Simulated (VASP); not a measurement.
Here is a VASP 6.6.1 calculation.

The input INCAR:

```
SYSTEM = Li
  PREC = Accurate
  ENCUT = 650
  EDIFF = 1E-6
  ISMEAR = 1
  SIGMA = 0.1
  LREAL = Auto
  LASPH = .TRUE.
  NELM = 120
  ALGO = Normal
  ISIF = 2
  LWAVE = .FALSE.
  LCHARG = .FALSE.
  GGA = CA
  NBANDS = 112
  GGA_COMPAT = .FALSE.
```

File KPOINTS:

```
regular mesh
0
G
  1 1 1
  0 0 0
```

POSCAR

```
Li
1.0
   10.0866518594      0.0000000000      0.0000000000
    0.0000000000     10.0866518594      0.0000000000
    0.0000000000      0.0000000000     10.0866518594
Li
53
Direct
    0.0000000000      0.0000000000      0.3423583915
    0.0000000000      0.0000000000      0.6576416085
    0.0000000000      0.3423583915      0.0000000000
    0.0000000000      0.3302649075      0.3302649075
    0.0000000000      0.3302649075      0.6697350925
    0.0000000000      0.6576416085      0.0000000000
    0.0000000000      0.6697350925      0.3302649075
    0.0000000000      0.6697350925      0.6697350925
    0.3423583915      0.0000000000      0.0000000000
    0.3302649075      0.0000000000      0.3302649075
    0.3302649075      0.0000000000      0.6697350925
    0.3302649075      0.3302649075      0.0000000000
    0.3276782368      0.3276782368      0.3276782368
    0.3276782368      0.3276782368      0.6723217632
    0.3302649075      0.6697350925      0.0000000000
    0.3276782368      0.6723217632      0.3276782368
    0.3276782368      0.6723217632      0.6723217632
    0.6576416085      0.0000000000      0.0000000000
    0.6697350925      0.0000000000      0.3302649075
    0.6697350925      0.0000000000      0.6697350925
    0.6697350925      0.3302649075      0.0000000000
    0.6723217632      0.3276782368      0.3276782368
    0.6723217632      0.3276782368      0.6723217632
    0.6697350925      0.6697350925      0.0000000000
    0.6723217632      0.6723217632      0.3276782368
    0.6723217632      0.6723217632      0.6723217632
    0.1570718988      0.1570718988      0.1570718988
    0.1667122913      0.1667122913      0.5000000000
    0.1570718988      0.1570718988      0.8429281012
    0.1667122913      0.5000000000      0.1667122913
    0.1698529316      0.5000000000      0.5000000000
    0.1667122913      0.5000000000      0.8332877087
    0.1570718988      0.8429281012      0.1570718988
    0.1667122913      0.8332877087      0.5000000000
    0.1570718988      0.8429281012      0.8429281012
    0.5000000000      0.1667122913      0.1667122913
    0.5000000000      0.1698529316      0.5000000000
    0.5000000000      0.1667122913      0.8332877087
    0.5000000000      0.5000000000      0.1698529316
    0.5000000000      0.5000000000      0.5000000000
    0.5000000000      0.5000000000      0.8301470684
    0.5000000000      0.8332877087      0.1667122913
    0.5000000000      0.8301470684      0.5000000000
    0.5000000000      0.8332877087      0.8332877087
    0.8429281012      0.1570718988      0.1570718988
    0.8332877087      0.1667122913      0.5000000000
    0.8429281012      0.1570718988      0.8429281012
    0.8332877087      0.5000000000      0.1667122913
    0.8301470684      0.5000000000      0.5000000000
    0.8332877087      0.5000000000      0.8332877087
    0.8429281012      0.8429281012      0.1570718988
    0.8332877087      0.8332877087      0.5000000000
    0.8429281012      0.8429281012      0.8429281012
```

Potentials or basis: VASP PAW LDA potentials, release 64 (Li_sv).

The run is started by

```console
$ cat potpaw_LDA.64/Li_sv/POTCAR > POTCAR
$ mpirun -np 1 vasp_gam > vasp.out
```

Problem. What does it give for the pressure?

Solution. -0.6 GPa.

Problem. Estimate the band gap on the k mesh.

Solution. Zero (an odd number of electrons rules out a gap without spin polarisation).

Problem. Predict the largest force.

Solution. 0.043 eV/Å.

Forces in eV/Å, atoms in the order of the input:
```
Li   0.000  0.000  0.000
Li   0.000  0.000  0.000
Li   0.000  0.000  0.000
Li   0.000  0.030  0.030
Li   0.000  0.030 -0.030
Li   0.000  0.000  0.000
Li   0.000 -0.030  0.030
Li   0.000 -0.030 -0.030
Li   0.000  0.000  0.000
Li   0.030  0.000  0.030
Li   0.030  0.000 -0.030
Li   0.030  0.030  0.000
Li  -0.019 -0.019 -0.019
Li  -0.019 -0.019  0.019
Li   0.030 -0.030  0.000
Li  -0.019  0.019 -0.019
Li  -0.019  0.019  0.019
Li   0.000  0.000  0.000
Li  -0.030  0.000  0.030
Li  -0.030  0.000 -0.030
Li  -0.030  0.030  0.000
Li   0.019 -0.019 -0.019
Li   0.019 -0.019  0.019
Li  -0.030 -0.030  0.000
Li   0.019  0.019 -0.019
Li   0.019  0.019  0.019
Li  -0.010 -0.010 -0.010
Li  -0.002 -0.002  0.000
Li  -0.010 -0.010  0.010
Li  -0.002  0.000 -0.002
Li  -0.017  0.000  0.000
Li  -0.002  0.000  0.002
Li  -0.010  0.010 -0.010
Li  -0.002  0.002  0.000
Li  -0.010  0.010  0.010
Li   0.000 -0.002 -0.002
Li   0.000 -0.017  0.000
Li   0.000 -0.002  0.002
Li   0.000  0.000 -0.017
Li   0.000  0.000  0.000
Li   0.000  0.000  0.017
Li   0.000  0.002 -0.002
Li   0.000  0.017  0.000
Li   0.000  0.002  0.002
Li   0.010 -0.010 -0.010
Li   0.002 -0.002  0.000
Li   0.010 -0.010  0.010
Li   0.002  0.000 -0.002
Li   0.017  0.000  0.000
Li   0.002  0.000  0.002
Li   0.010  0.010 -0.010
Li   0.002  0.002  0.000
Li   0.010  0.010  0.010
```

Caveat: the k points lie up to 0.62 Å⁻¹ apart, too coarse for converged energies and pressures of a metal.

Run time: the LDA single point behind this (53 atoms in its input) needed 3.5 min on one MPI rank of Intel Xeon 8481C. The host was shared with other jobs, which can slow a run.
